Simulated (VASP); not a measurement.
ZnAs2C, 16 atoms in the cell. The typed cell holds 16 atoms: a = 7.139 Å, b = 7.139 Å, c = 5.625 Å, α = 90.00°, β = 90.00°, γ = 90.00°. 

- Program: VASP 6.6.1
- Task: single point
- Functional: PBE
- Potentials or basis: VASP PAW PBE potentials, release 64 (Zn, As, C)
- Cutoff: 520 eV
- k mesh: 2 × 2 × 2
- Occupations: fermi-dirac, width 0.039 eV
- Spin: no spin polarisation
- Dipole correction: no
- Further INCAR settings: LREAL = Auto; ALGO = Normal; EDIFF = 1e-07; NBANDS = 66

Potentials or basis: VASP PAW PBE potentials, release 64 (Zn, As, C).

Run with:

```bash
$ cat potpaw_PBE.64/Zn/POTCAR potpaw_PBE.64/As/POTCAR potpaw_PBE.64/C/POTCAR > POTCAR
$ mpirun -np 1 vasp_std > vasp.out
```

Hardware: 1 thread of AMD EPYC 9R45 (Zen 5), with other jobs on the host.

Q: Estimate the wall time of this run.

A: It took 4.1 min on 1 thread of AMD EPYC 9R45 (Zen 5), with other jobs on the host, peak memory 0.34 GiB. Counts: scf iterations 18, k points 8.
